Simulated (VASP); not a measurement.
Write the native input for VASP 6.6.1 that does the following.

| Property | Result |
| --- | --- |
| Task | single point |
| Functional | PBE |
| Potentials or basis | VASP PAW PBE potentials, release 64 (Ga_d, O) |
| Cutoff | 600 eV |
| k mesh | 1 × 1 × 1, shifted |
| Occupations | fermi-dirac, width 0.01 eV |
| Spin | no spin polarisation |
| Dipole correction | no |
| Further INCAR settings | ALGO = Normal; EDIFF = 1e-06; NBANDS = 153 |

The structure of Ga2O3 lies in POSCAR:

```
Ga2O3
1.0
    0.0000000000      9.2496621800      0.0000000000
   -1.3977182400      0.0000000000      5.7085775500
    6.2279771500     -1.5416103600      0.0067278600
Ga O
12 18
Direct
    0.1138363533      0.6858077300      0.6830181200
    0.2194969800      0.3141922700      0.3169818800
    0.3033638267      0.2052623200      0.8201829700
    0.0299695067      0.7947376800      0.1798170300
    0.4471696867      0.6858077300      0.6830181200
    0.5528303133      0.3141922700      0.3169818800
    0.6366971600      0.2052623200      0.8201829700
    0.3633028400      0.7947376800      0.1798170300
    0.7805030200      0.6858077300      0.6830181200
    0.8861636467      0.3141922700      0.3169818800
    0.9700304933      0.2052623200      0.8201829700
    0.6966361733      0.7947376800      0.1798170300
    0.1680000267      0.7433109700      0.0080001600
    0.1653333067      0.2566890300      0.9919998400
    0.2754358967      0.4356700600      0.6526153800
    0.0578974367      0.5643299400      0.3473846200
    0.0544983700      0.1091575800      0.3269902200
    0.2788349633      0.8908424200      0.6730097800
    0.5013333600      0.7433109700      0.0080001600
    0.4986666400      0.2566890300      0.9919998400
    0.6087692300      0.4356700600      0.6526153800
    0.3912307700      0.5643299400      0.3473846200
    0.3878317033      0.1091575800      0.3269902200
    0.6121682967      0.8908424200      0.6730097800
    0.8346666933      0.7433109700      0.0080001600
    0.8319999733      0.2566890300      0.9919998400
    0.9421025633      0.4356700600      0.6526153800
    0.7245641033      0.5643299400      0.3473846200
    0.7211650367      0.1091575800      0.3269902200
    0.9455016300      0.8908424200      0.6730097800
```

The input as run:

INCAR

```
ALGO = Normal ; EDIFF = 1E-6
ENCUT = 600 ; GGA = PE
GGA_COMPAT = F ; ISIF = 2
ISMEAR = -1 ; LASPH = T
LCHARG = F ; LREAL = F
LWAVE = F ; NBANDS = 153
NELM = 120 ; PREC = Accurate
SIGMA = 0.01
```

KPOINTS

```
Automatic mesh
0
Gamma
  1 1 1
  0.25 0.25 0.25
```

Potentials or basis: VASP PAW PBE potentials, release 64 (Ga_d, O).

Launch:

```console
$ cat potpaw_PBE.64/Ga_d/POTCAR potpaw_PBE.64/O/POTCAR > POTCAR
$ mpirun -np 1 vasp_std > vasp.out
```

Results of the run:

```yaml
Pressure: 0.5 GPa
Largest_force: 0.037 eV/Å
```

Caveat: the k points lie up to 1.10 Å⁻¹ apart, too coarse for converged energies, forces and pressures.

It took 3.5 min on 1 thread of Intel(R) Xeon(R) Processor (Emerald Rapids), on a shared host, peak memory 0.49 GiB.
